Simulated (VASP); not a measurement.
# ZrB15N16 (a cell with a defect) in VASP: further runs

ZrB15N16 (a cell with a defect) is run at these levels: PBEsol; tasks: single point.

All numbers are computed with VASP 6.6.1; they aren't measurements. Logs are shortened: lines on timing, memory, paths and dates and some standing lists are left out, and cuts for length are marked.

## 1. The cell of the first run

The cell holds a defect, 32 atoms: a = 7.212 Å, b = 7.212 Å, c = 3.606 Å, α = 90.00°, β = 90.00°, γ = 90.00°.

## 2. Single point, PBEsol

The input, INCAR:

```
SYSTEM = ZrB15N16
ALGO = Normal
EDIFF = 1E-6
ENCUT = 520
GGA = PS
GGA_COMPAT = .FALSE.
ISIF = 2
ISMEAR = -1
ISYM = 0
LASPH = .TRUE.
LCHARG = .TRUE.
LELF = .TRUE.
LREAL = Auto
LVHAR = .TRUE.
LWAVE = .FALSE.
NBANDS = 90
NELECT = 138.0
NELM = 120
PREC = Accurate
SIGMA = 0.05
```

The input, KPOINTS:

```
Automatic mesh
0
Gamma
  1 1 1
  0.25 0.25 0.25
```

The input, POSCAR:

```
ZrB15N16
1.0
    7.2115910000      0.0000000000      0.0000000000
    0.0000000000      7.2115910000      0.0000000000
    0.0000000000      0.0000000000      3.6057950000
B Zr N
15 1 16
Direct
    0.9982040000      0.9940030000      0.0145130000
    0.0032690000      0.5036230000      0.0061730000
    0.5109800000      0.9992680000      0.0015810000
    0.2526090000      0.2531330000      0.9774900000
    0.2543320000      0.7541780000      0.9802790000
    0.7524080000      0.2528000000      0.9946460000
    0.7430580000      0.7602680000      0.0077230000
    0.2384110000      0.0049530000      0.4971720000
    0.2496590000      0.5003550000      0.5185140000
    0.7477420000      0.0049450000      0.5390490000
    0.7550790000      0.4991940000      0.5177520000
    0.9869320000      0.2435360000      0.5068970000
    0.9991510000      0.7522360000      0.4994190000
    0.4992260000      0.2505990000      0.5017300000
    0.5006170000      0.7527720000      0.5130050000
    0.4974300000      0.5054680000      0.0120650000
    0.1303650000      0.1278010000      0.2619600000
    0.1268210000      0.6281180000      0.2734170000
    0.6244720000      0.1246740000      0.2360830000
    0.6267590000      0.6189030000      0.2449320000
    0.3648360000      0.3704940000      0.2446020000
    0.3663930000      0.8729480000      0.2300460000
    0.8826700000      0.3735890000      0.2544350000
    0.8648230000      0.8744700000      0.2595050000
    0.3690090000      0.1201890000      0.7576610000
    0.3789490000      0.6388480000      0.7486760000
    0.8781490000      0.1285690000      0.7256460000
    0.8725990000      0.6274570000      0.7481500000
    0.1268810000      0.3778150000      0.7614610000
    0.1356060000      0.8694230000      0.7571760000
    0.6153920000      0.3787220000      0.7626080000
    0.6194060000      0.8735260000      0.7368170000
```

Potentials or basis: VASP PAW PBE potentials, release 64 (B, Zr_sv, N).

The run is started by

```sh
$ cat potpaw_PBE.64/B/POTCAR potpaw_PBE.64/Zr_sv/POTCAR potpaw_PBE.64/N/POTCAR > POTCAR
$ mpirun -np 1 vasp_std > vasp.out
```

OUTCAR:

```text
SYSTEM = ZrB15N16
   EDIFF = 1E-6
   ENCUT = 520
   GGA = PS
   ISIF = 2
   ISMEAR = -1
   ISYM = 0
   LASPH = .TRUE.
   LREAL = Auto
   NELECT = 138.0
   NELM = 120
   PREC = Accurate

 ion  position               nearest neighbor table
   1  0.998  0.994  0.015-  24 1.56  17 1.62  30 1.63  27 1.67
   2  0.003  0.504  0.006-  29 1.55  23 1.56  18 1.59  28 1.60
   3  0.511  0.999  0.002-  19 1.48  32 1.53  25 1.61  22 1.61
   4  0.253  0.253  0.977-  29 1.50  25 1.50  21 1.52  17 1.63  16 2.54
   5  0.254  0.754  0.980-  30 1.44  26 1.48  22 1.48  18 1.67  16 2.51
   6  0.752  0.253  0.995-  19 1.57  31 1.58  23 1.59  27 1.60  16 2.59
   7  0.743  0.760  0.008-  24 1.51  32 1.55  20 1.57  28 1.63  16 2.55
   8  0.238  0.005  0.497-  17 1.45  30 1.54  25 1.57  22 1.64
   9  0.250  0.500  0.519-  29 1.53  18 1.55  21 1.59  26 1.60  16 2.52  16 2.56
  10  0.748  0.005  0.539-  27 1.46  32 1.50  24 1.62  19 1.65
  11  0.755  0.499  0.518-  28 1.50  31 1.60  23 1.60  20 1.60  16 2.58  16 2.60
  12  0.987  0.244  0.507-  27 1.39  23 1.51  17 1.60  29 1.67
  13  0.999  0.752  0.499-  18 1.52  28 1.56  24 1.57  30 1.60
  14  0.499  0.251  0.502-  31 1.56  21 1.60  19 1.60  25 1.62  16 2.55  16 2.60
  15  0.501  0.753  0.513-  32 1.46  26 1.47  20 1.64  22 1.65  16 2.53  16 2.54
  16  0.497  0.505  0.012-  20 1.50  31 1.54  26 1.60  21 1.60   5 2.51   9 2.52  15 2.53  15 2.54
                             4 2.54  14 2.55   7 2.55   9 2.56  11 2.58   6 2.59  14 2.60  11 2.60
  17  0.130  0.128  0.262-   8 1.45  12 1.60   1 1.62   4 1.63
  18  0.127  0.628  0.273-  13 1.52   9 1.55   2 1.59   5 1.67
  19  0.624  0.125  0.236-   3 1.48   6 1.57  14 1.60  10 1.65
  20  0.627  0.619  0.245-  16 1.50   7 1.57  11 1.60  15 1.64
  21  0.365  0.370  0.245-   4 1.52   9 1.59  14 1.60  16 1.60
  22  0.366  0.873  0.230-   5 1.48   3 1.61   8 1.64  15 1.65
[... 8 lines left out ...]
  31  0.615  0.379  0.763-  16 1.54  14 1.56   6 1.58  11 1.60
  32  0.619  0.874  0.737-  15 1.46  10 1.50   3 1.53   7 1.55

IMPORTANT INFORMATION: All symmetrisations will be switched off!
NOSYMM: (Re-)initialisation of all symmetry stuff for point group C_1.

----------------------------------------------------------------------------------------

                                     Primitive cell

  volume of cell :     187.5267

  direct lattice vectors                    reciprocal lattice vectors
     7.211591000  0.000000000  0.000000000     0.138665656  0.000000000  0.000000000
     0.000000000  7.211591000  0.000000000     0.000000000  0.138665656  0.000000000
     0.000000000  0.000000000  3.605795000     0.000000000  0.000000000  0.277331351

  length of vectors
     7.211591000  7.211591000  3.605795000     0.138665656  0.138665656  0.277331351

  position of ions in fractional coordinates (direct lattice)
     0.998204000  0.994003000  0.014513000
     0.003269000  0.503623000  0.006173000
     0.510980000  0.999268000  0.001581000
     0.252609000  0.253133000  0.977490000
     0.254332000  0.754178000  0.980279000
     0.752408000  0.252800000  0.994646000
[... 24 lines left out ...]
     0.615392000  0.378722000  0.762608000
     0.619406000  0.873526000  0.736817000

  ion indices of the primitive-cell ions
   primitive index   ion index
                 1           1
                 2           2
                 3           3
                 4           4
                 5           5
                 6           6
[... 24 lines left out ...]
                31          31
                32          32

----------------------------------------------------------------------------------------

 KPOINTS: Automatic mesh

Automatic generation of k-mesh.
 Grid dimensions read from file:
 generate k-points for:    1    1    1

 Generating k-lattice:

  Cartesian coordinates                     Fractional coordinates (reciprocal lattice)
     0.138665656  0.000000000  0.000000000     1.000000000  0.000000000  0.000000000
     0.000000000  0.138665656  0.000000000     0.000000000  1.000000000  0.000000000
     0.000000000  0.000000000  0.277331351     0.000000000  0.000000000  1.000000000

  Length of vectors
     0.138665656  0.138665656  0.277331351

  Shift w.r.t. Gamma in fractional coordinates (k-lattice)
     0.250000000  0.250000000  0.250000000

 Subroutine IBZKPT returns following result:
 ===========================================

 Found      4 irreducible k-points:

 Following reciprocal coordinates:
            Coordinates               Weight
  0.250000  0.250000  0.250000      2.000000
 -0.250000  0.250000  0.250000      2.000000
 -0.250000 -0.250000  0.250000      2.000000
  0.250000 -0.250000  0.250000      2.000000
   k-points           NKPTS =      4   k-points in BZ     NKDIM =      4   number of bands    NBANDS=     90
   number of dos      NEDOS =    301   number of ions     NIONS =     32
   total plane-waves  NPLWV =  81648
   dimension x,y,z NGX =    54 NGY =   54 NGZ =   28
   dimension x,y,z NGXF=   108 NGYF=  108 NGZF=   56
   ions per type =              15   1  16
   NGX,Y,Z   is equivalent  to a cutoff of  12.45, 12.45, 12.91 a.u.
   NGXF,Y,Z  is equivalent  to a cutoff of  24.90, 24.90, 25.82 a.u.
 SYSTEM =  ZrB15N16
   PREC   = accura    normal or accurate (medium, high low for compatibility)
   ISTART =      0    job   : 0-new  1-cont  2-samecut
   ICHARG =      2    charge: 1-file 2-atom 10-const
   ISPIN  =      1    spin polarized calculation?
   LNONCOLLINEAR =      F non collinear calculations
   LSORBIT =      F    spin-orbit coupling
   LASPH  =      T    aspherical Exc in radial PAW
   ENCUT  =  520.0 eV  38.22 Ry    6.18 a.u.  13.41 13.41  6.70*2*pi/ulx,y,z
   NELM   =    120;   NELMIN=  2; NELMDL= -5     # of ELM steps
   EDIFF  = 0.1E-05   stopping-criterion for ELM
   LREAL  =      T    real-space projection
   EDIFFG = 0.1E-04   stopping-criterion for IOM
   NSW    =      0    number of steps for IOM
   IBRION =     -1    ionic relax: 0-MD 1-quasi-New 2-CG
   NFREE  =      0    steps in history (QN), initial steepest desc. (CG)
   ISIF   =      2    stress and relaxation
   ISYM   =      0    0-nonsym 1-usesym 2-fastsym
   POTIM  = 0.5000    time-step for ionic-motion
   TEBEG  =    0.0;   TEEND  =   0.0 temperature during run
   PSTRESS=    0.0 pullay stress
   NELECT =     138.0000    total number of electrons
   NUPDOWN=      -1.0000    fix difference up-down
   EMIN   =  10.00;   EMAX   =-10.00  energy-range for DOS
   EFERMI =   0.00;   METHOD = LEGACY
   ISMEAR =    -1;   SIGMA  =   0.05  broadening in eV -4-tet -1-fermi 0-gaus
   EFERMI_NEDOS =   21; number of points for ismear=-14 and -15
   IALGO  =     38    algorithm
   IMIX   =      4    mixing-type and parameters
     AMIX     =   0.40;   BMIX     =  1.00
     AMIX_MAG =   1.60;   BMIX_MAG =  1.00
  volume/ion in A,a.u.               =       5.86        39.55
  Fermi-wavevector in a.u.,A,eV,Ry     =   1.478019  2.793052 29.722488  2.184541
  Thomas-Fermi vector in A             =   2.592352
   LORBIT       =      0    0 simple, 1 ext, 2 COOP (PROOUT), +10 PAW based schemes
   GGA     = PS    functional components
   LHFCALC =     F    Hartree Fock is set to
   AEXX    =    0.0000 exact exchange contribution
   IVDW    =     0    specifies the selected vdW correction
   LEPSILON=     F    determine dielectric tensor
   LRPA    =     F    only Hartree local field effects (RPA)
 non-spin polarized calculation
  energy-cutoff  :      520.00
  volume of cell :      187.53
 maximum number of plane-waves:      5048
 NGX is ok and might be reduce to    54

 number of electron     137.9999997 magnetization

 Free energy of the ion-electron system (eV)
  ---------------------------------------------------
  ext. energy  EPLUGINS =         0.00000000
  ---------------------------------------------------
  free energy    TOTEN  =      -249.22934876 eV

  energy without entropy =     -249.16162570  energy(sigma->0) =     -249.19548723

 E-fermi :  13.7529     XC(G=0): -13.3455

 val. band max:       13.7060284865   @ k =  -0.2500   0.2500   0.2500
 cond. band min:      13.8397557604   @ k =  -0.2500   0.2500   0.2500
 fundamental gap:      0.1337272739
 Fermi energy:        13.7528647305

 k-point     1 :       0.2500    0.2500    0.2500
  band No.  band energies     occupation
      1     -36.5242      2.00000
      2     -18.1789      2.00000
      3     -17.4684      2.00000
      4     -17.1110      2.00000
      5     -11.2591      2.00000
      6     -10.3595      2.00000
[... 73 lines left out ...]
     80      16.8024      0.00000
     81      17.0048      0.00000

 k-point     2 :      -0.2500    0.2500    0.2500
  band No.  band energies     occupation
      1     -36.5242      2.00000
      2     -18.1788      2.00000
      3     -17.4685      2.00000
      4     -17.1111      2.00000
      5     -11.2574      2.00000
      6     -10.2922      2.00000
[... 73 lines left out ...]
     80      16.7348      0.00000
     81      16.9969      0.00000

 k-point     3 :      -0.2500   -0.2500    0.2500
  band No.  band energies     occupation
      1     -36.5243      2.00000
      2     -18.1785      2.00000
      3     -17.4684      2.00000
      4     -17.1117      2.00000
      5     -11.2493      2.00000
      6     -10.3614      2.00000
[... 73 lines left out ...]
     80      16.6139      0.00000
     81      16.9156      0.00000

 k-point     4 :       0.2500   -0.2500    0.2500
  band No.  band energies     occupation
      1     -36.5243      2.00000
      2     -18.1787      2.00000
      3     -17.4684      2.00000
      4     -17.1116      2.00000
      5     -11.2530      2.00000
      6     -10.2787      2.00000
[... 73 lines left out ...]
     80      16.7236      0.00000
     81      16.9690      0.00000
 [bands above 81 left out]

------------------------ aborting loop because EDIFF is reached ----------------------------------------

  FORCE on cell =-STRESS in cart. coord.  units (eV):
  Direction    XX          YY          ZZ          XY          YZ          ZX
  --------------------------------------------------------------------------------------
  -------------------------------------------------------------------------------------
  Total       94.1138002     96.2022942     92.1959647      4.1893393      4.0011653      4.0431387
  in kB      804.0826365    821.9261594    787.6971734     35.7925726     34.1848650     34.5434741
  external PRESSURE =     804.5686564 kB  Pullay stress =       0.0000000 kB

 VOLUME and BASIS-vectors are now :
 -----------------------------------------------------------------------------
  energy-cutoff  :      520.00
  volume of cell :      187.53
      direct lattice vectors                 reciprocal lattice vectors
     7.211591000  0.000000000  0.000000000     0.138665656  0.000000000  0.000000000
     0.000000000  7.211591000  0.000000000     0.000000000  0.138665656  0.000000000
     0.000000000  0.000000000  3.605795000     0.000000000  0.000000000  0.277331351

 POSITION                                       TOTAL-FORCE (eV/Angst)
 -----------------------------------------------------------------------------------
      7.19864      7.16834      0.05233         0.992335      0.796298     -0.762237
      0.02357      3.63192      0.02226         0.044077     -0.086704      0.501553
      3.68498      7.20631      0.00570        -3.587743     -0.198121     -0.561786
      1.82171      1.82549      3.52463        -1.140411     -1.316101      2.844346
      1.83414      5.43882      3.53469        -0.659078     -0.162730      2.119211
      5.42606      1.82309      3.58649         0.281074     -0.713867      0.335191
[... 24 lines left out ...]
      4.43796      2.73119      2.74981        18.000019    -18.161696    -19.155594
      4.46690      6.29951      2.65681         1.469487      1.596252      2.629578
 -----------------------------------------------------------------------------------
    total drift:                               -0.000285      0.002866     -0.000672

  FREE ENERGIE OF THE ION-ELECTRON SYSTEM (eV)
  ---------------------------------------------------
  free  energy   TOTEN  =      -249.2293487616 eV

  energy  without entropy=     -249.1616256995  energy(sigma->0) =     -249.19548723
```

Wall time 3 min (1 thread of Intel Xeon 8481C, shared host); peak memory 0.29 GiB.

What came out:

```
Free energy   : -249.2293 eV
Largest force : 35.700 eV/Å
```

Forces on the atoms (eV/Å):
```
B     0.992   0.796  -0.762
B     0.044  -0.087   0.502
B    -3.588  -0.198  -0.562
B    -1.140  -1.316   2.844
B    -0.659  -0.163   2.119
B     0.281  -0.714   0.335
B     1.168  -1.540  -0.693
B     2.871  -1.623   0.643
B    -1.179   0.156  -1.566
B    -0.819  -0.730  -4.257
B     0.232  -0.141  -1.322
B     4.585   2.859  -2.379
B     0.230  -0.408   0.762
B    -0.612  -1.546  -0.424
B    -1.543   0.980  -1.992
Zr  -10.986  -1.245   1.253
N    -3.354  -0.346  -1.778
N    -0.356  -0.621  -2.549
N     0.952   0.376   1.868
N    22.049  19.325  20.368
N   -13.240 -13.888  14.383
N     3.015   1.446   2.072
N    -1.917   0.589  -0.650
N     1.767   1.097  -0.288
N     2.064   0.811  -1.580
N   -13.596  12.440 -15.577
N    -1.724  -2.143   5.751
N     0.862   0.141   1.808
N    -1.044   0.076  -0.516
N    -4.825   2.181  -1.288
N    18.000 -18.162 -19.156
N     1.469   1.596   2.630
```

Caveat: the k points lie up to 0.87 Å⁻¹ apart, too coarse for converged energies, forces and pressures; the cell carries a net charge on a neutralising background, which shifts energy and pressure; the cell is charged against a uniform background, so pressure and absolute levels hang on convention; atoms lie so close that the PAW spheres overlap strongly, which falsifies energies and pressures; the PAW data sets were made with another functional, which shifts forces and pressure a little.

(Continued in part 2 of 2.)
